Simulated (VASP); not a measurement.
# PdPt3S8 (P-3m1) in VASP: single point with PBE

Aim: the single point of PdPt3S8 with PBE.

All numbers are computed with VASP 6.6.1; they aren't measurements. Logs are shortened: lines on timing, memory, paths and dates and some standing lists are left out, and cuts for length are marked.

## (1) The cell of the first run

Symmetry: P-3m1, No. 164, trigonal system. Conventional cell: a = 3.572 Å, b = 3.572 Å, c = 25.852 Å, α = 90.00°, β = 90.00°, γ = 120.00°. Pd (site symmetry -3m) has 6 S at 2.40 Å within 3.2 Å. Within 3.2 Å of Pt (site symmetry 3m) lie 6 S at 2.40 Å. Within 3.2 Å of Pt (site symmetry -3m) lie 6 S at 2.40 Å. Within 3.3 Å of S (site symmetry 3m) lie 3 Pt at 2.40 Å and 3 S at 3.21 Å. S (site symmetry 3m) has 3 Pt at 2.40 Å and 3 S at 3.21 Å within 3.3 Å. Within 3.3 Å of S (site symmetry 3m) lie 3 Pt at 2.40 Å and 3 S at 3.21 Å. S (site symmetry 3m) has 3 Pd at 2.40 Å and 3 S at 3.21 Å within 3.3 Å.

## (2) Single point, PBE

The input, INCAR:

```
  PREC = Accurate
  ENCUT = 520
  EDIFF = 1E-7
  ISMEAR = 0
  SIGMA = 0.02
  LREAL = False
  LASPH = True
  NELM = 80
  ALGO = Normal
  ISIF = 2
  LWAVE = False
  LCHARG = True
  GGA = PE
  LELF = True
  LVHAR = True
  NBANDS = 56
```

The input, KPOINTS:

```
regular mesh
0
Gamma
  12 12 1
```

The input, POSCAR:

```
PdPt3S8
1.0
    3.5723416591      0.0000000000      0.0000000000
   -1.7861708295      3.0937386278      0.0000000000
    0.0000000000      0.0000000000     25.8516572738
Pd Pt S
1 3 8
Direct
    0.0000000000      0.0000000000      0.0000000000
    0.0000000000      0.0000000000      0.2483777473
    0.0000000000      0.0000000000      0.5000000000
    0.0000000000      0.0000000000      0.7516222527
    0.6666666667      0.3333333333      0.2008047081
    0.6666666667      0.3333333333      0.4524228750
    0.6666666667      0.3333333333      0.7040414301
    0.6666666667      0.3333333333      0.9524384444
    0.3333333333      0.6666666667      0.0475615556
    0.3333333333      0.6666666667      0.2959585699
    0.3333333333      0.6666666667      0.5475771250
    0.3333333333      0.6666666667      0.7991952919
```

Potentials or basis: VASP PAW PBE potentials, release 64 (Pd, Pt, S).

On the command line:

```sh
$ cat potpaw_PBE.64/Pd/POTCAR potpaw_PBE.64/Pt/POTCAR potpaw_PBE.64/S/POTCAR > POTCAR
$ mpirun -np 1 vasp_std > vasp.out
```

OUTCAR:

```text
PREC = Accurate
   ENCUT = 520
   EDIFF = 1E-7
   ISMEAR = 0
   LREAL = False
   LASPH = True
   NELM = 80
   ISIF = 2
   GGA = PE

 ion  position               nearest neighbor table
   1  0.000  0.000  0.000-   8 2.40   9 2.40   9 2.40   8 2.40   8 2.40   9 2.40
   2  0.000  0.000  0.248-   5 2.40   5 2.40   5 2.40  10 2.40  10 2.40  10 2.40
   3  0.000  0.000  0.500-   6 2.40  11 2.40  11 2.40   6 2.40   6 2.40  11 2.40
   4  0.000  0.000  0.752-  12 2.40  12 2.40  12 2.40   7 2.40   7 2.40   7 2.40
   5  0.667  0.333  0.201-   2 2.40   2 2.40   2 2.40
   6  0.667  0.333  0.452-   3 2.40   3 2.40   3 2.40
   7  0.667  0.333  0.704-   4 2.40   4 2.40   4 2.40
   8  0.667  0.333  0.952-   1 2.40   1 2.40   1 2.40
   9  0.333  0.667  0.048-   1 2.40   1 2.40   1 2.40
  10  0.333  0.667  0.296-   2 2.40   2 2.40   2 2.40
  11  0.333  0.667  0.548-   3 2.40   3 2.40   3 2.40
  12  0.333  0.667  0.799-   4 2.40   4 2.40   4 2.40

  LATTYP: Found a hexagonal cell.
 ALAT       =     3.5723416591
 C/A-ratio  =     7.2366138910

  Lattice vectors:

 A1 = (   3.5723416591,   0.0000000000,   0.0000000000)
 A2 = (  -1.7861708295,   3.0937386278,   0.0000000000)
 A3 = (   0.0000000000,   0.0000000000,  25.8516572738)

Analysis of symmetry for initial positions (statically):
=====================================================================
 Subroutine PRICEL returns:
 Original cell was already a primitive cell.

 Routine SETGRP: Setting up the symmetry group for a
 hexagonal supercell.

 Subroutine GETGRP returns: Found 12 space group operations
 (whereof 12 operations were pure point group operations)
 out of a pool of 24 trial point group operations.

The static configuration has the point symmetry D_3d.

Analysis of symmetry for dynamics (positions and initial velocities):
=====================================================================
 Subroutine PRICEL returns:
 Original cell was already a primitive cell.

 Routine SETGRP: Setting up the symmetry group for a
 hexagonal supercell.

 Subroutine GETGRP returns: Found 12 space group operations
 (whereof 12 operations were pure point group operations)
 out of a pool of 24 trial point group operations.

The dynamic configuration has the point symmetry D_3d.

 Subroutine INISYM returns: Found 12 space group operations
 (whereof 12 operations are pure point group operations),
[... 119 lines left out ...]
   TEBEG  =    0.0;   TEEND  =   0.0 temperature during run
   PSTRESS=    0.0 pullay stress
   NELECT =      88.0000    total number of electrons
   NUPDOWN=      -1.0000    fix difference up-down
   EMIN   =  10.00;   EMAX   =-10.00  energy-range for DOS
   EFERMI =   0.00;   METHOD = LEGACY
   ISMEAR =     0;   SIGMA  =   0.02  broadening in eV -4-tet -1-fermi 0-gaus
   EFERMI_NEDOS =   21; number of points for ismear=-14 and -15
   IALGO  =     38    algorithm
   IMIX   =      4    mixing-type and parameters
     AMIX     =   0.40;   BMIX     =  1.00
     AMIX_MAG =   1.60;   BMIX_MAG =  1.00
  volume/ion in A,a.u.               =      23.81       160.67
  Fermi-wavevector in a.u.,A,eV,Ry     =   1.105590  2.089262 16.630796  1.222329
  Thomas-Fermi vector in A             =   2.242079
   LORBIT       =      0    0 simple, 1 ext, 2 COOP (PROOUT), +10 PAW based schemes
   GGA     = PE    functional components
   LHFCALC =     F    Hartree Fock is set to
   AEXX    =    0.0000 exact exchange contribution
   IVDW    =     0    specifies the selected vdW correction
   LEPSILON=     F    determine dielectric tensor
   LRPA    =     F    only Hartree local field effects (RPA)
 non-spin polarized calculation
 Gauss-broadening in eV      SIGMA  =   0.02
  energy-cutoff  :      520.00
  volume of cell :      285.71
 maximum number of plane-waves:      7789
 NGX is ok and might be reduce to    28
   NGX = 13   NGY = 13   NGZ = 97

 number of electron      87.9999996 magnetization

 Free energy of the ion-electron system (eV)
  ---------------------------------------------------
  ext. energy  EPLUGINS =         0.00000000
  ---------------------------------------------------
  free energy    TOTEN  =       -60.38882416 eV

  energy without entropy =      -60.38882416  energy(sigma->0) =      -60.38882416

 E-fermi :   3.1987     XC(G=0):  -8.9078

 val. band max:        3.1014959820   @ k =   0.1667   0.0000   0.0000
 cond. band min:       4.1970763948   @ k =   0.2500   0.0000   0.0000
 fundamental gap:      1.0955804128
 Fermi energy:         3.1987269700

 k-point     1 :       0.0000    0.0000    0.0000
  band No.  band energies     occupation
      1     -11.0270      2.00000
      2     -11.0189      2.00000
      3     -11.0115      2.00000
      4     -10.4266      2.00000
      5      -8.8417      2.00000
      6      -8.8197      2.00000
[... 1110 lines left out ...]
     55       9.9551      0.00000
     56      10.8167      0.00000

------------------------ aborting loop because EDIFF is reached ----------------------------------------

  FORCE on cell =-STRESS in cart. coord.  units (eV):
  Direction    XX          YY          ZZ          XY          YZ          ZX
  --------------------------------------------------------------------------------------
  -------------------------------------------------------------------------------------
  Total       -0.6829514     -0.6829514     -0.4327548     -0.0000000      0.0000000      0.0000000
  in kB       -3.8297940     -3.8297940     -2.4267635     -0.0000000      0.0000000      0.0000000
  external PRESSURE =      -3.3621172 kB  Pullay stress =       0.0000000 kB

 VOLUME and BASIS-vectors are now :
 -----------------------------------------------------------------------------
  energy-cutoff  :      520.00
  volume of cell :      285.71
      direct lattice vectors                 reciprocal lattice vectors
     3.572341659  0.000000000  0.000000000     0.279928432  0.161616756  0.000000000
    -1.786170830  3.093738628  0.000000000     0.000000000  0.323233511  0.000000000
     0.000000000  0.000000000 25.851657274     0.000000000  0.000000000  0.038682240

 POSITION                                       TOTAL-FORCE (eV/Angst)
 -----------------------------------------------------------------------------------
      0.00000      0.00000      0.00000         0.000000      0.000000     -0.000000
      0.00000      0.00000      6.42098         0.000000      0.000000     -0.000040
      0.00000      0.00000     12.92583         0.000000      0.000000     -0.000000
      0.00000      0.00000     19.43068        -0.000000      0.000000      0.000040
      1.78617      1.03125      5.19113        -0.000000      0.000000      0.036957
      1.78617      1.03125     11.69588         0.000000     -0.000000      0.036857
      1.78617      1.03125     18.20064         0.000000     -0.000000      0.037002
      1.78617      1.03125     24.62211         0.000000     -0.000000      0.025638
     -0.00000      2.06249      1.22955         0.000000      0.000000     -0.025638
     -0.00000      2.06249      7.65102         0.000000      0.000000     -0.037002
     -0.00000      2.06249     14.15578        -0.000000      0.000000     -0.036857
     -0.00000      2.06249     20.66052        -0.000000     -0.000000     -0.036957
 -----------------------------------------------------------------------------------
    total drift:                               -0.000000      0.000000      0.000000

  FREE ENERGIE OF THE ION-ELECTRON SYSTEM (eV)
  ---------------------------------------------------
  free  energy   TOTEN  =       -60.3888241648 eV

  energy  without entropy=      -60.3888241648  energy(sigma->0) =      -60.38882416
```

OSZICAR:

```text
N       E                     dE             d eps       ncg     rms          rms(c)
DAV:   1     0.556746901579E+03    0.55675E+03   -0.39426E+04  2128   0.138E+03
DAV:   2    -0.211573357265E+02   -0.57790E+03   -0.55503E+03  2608   0.273E+02
DAV:   3    -0.645349842509E+02   -0.43378E+02   -0.42282E+02  2496   0.746E+01
[... 12 lines left out ...]
DAV:  16    -0.603888251124E+02    0.11789E-05   -0.69614E-06  2760   0.169E-02    0.360E-03
DAV:  17    -0.603888248966E+02    0.21581E-06   -0.34540E-06  2416   0.713E-03    0.260E-03
DAV:  18    -0.603888246265E+02    0.27008E-06   -0.16143E-07  1848   0.288E-03    0.191E-03
DAV:  19    -0.603888241738E+02    0.45265E-06   -0.63479E-07  2560   0.714E-03    0.149E-03
DAV:  20    -0.603888241648E+02    0.90495E-08   -0.26615E-07  1936   0.192E-03
   1 F= -.60388824E+02 E0= -.60388824E+02  d E =-.269958E-13
```

It took 12 min on 1 thread of Intel Xeon Platinum 8259CL at 2.50GHz (Skylake/Cascade Lake), shared host; peak memory 0.53 GiB.

Results:

```yaml
Free_energy: -60.3888 eV
Pressure: -0.3 GPa
Largest_force: 0.037 eV/Å
Band_gap_on_the_k_mesh: 1.10 eV (least direct gap 1.20 eV)
```

Forces in eV/Å, atoms in the order of the input:
```
Pd   0.000  0.000  0.000
Pt   0.000  0.000  0.000
Pt   0.000  0.000  0.000
Pt   0.000  0.000  0.000
S    0.000  0.000  0.037
S    0.000  0.000  0.037
S    0.000  0.000  0.037
S    0.000  0.000  0.026
S    0.000  0.000 -0.026
S    0.000  0.000 -0.037
S    0.000  0.000 -0.037
S    0.000  0.000 -0.037
```

Stress tensor (GPa, compression positive):
```
-0.38  0.00  0.00
 0.00 -0.38  0.00
 0.00  0.00 -0.24
```

Levels at points of the mesh, in eV from the valence-band top:
```tsv
k point	band 42	band 43	band 44	band 45	band 46	band 47
(0.00, 0.00, 0.00)	-0.35	-0.15	-0.15	2.40	2.40	3.02
(0.50, 0.00, 0.00)	-1.52	-1.47	-1.28	1.91	2.22	2.58
```

Caveat: spin-orbit coupling is left out, which moves the levels of the heavy elements; an odd mesh through Γ misses points on the zone boundary, where band edges can lie; this functional lacks dispersion, which binds the layers, so the pressure and a relaxed spacing across them are unreliable.
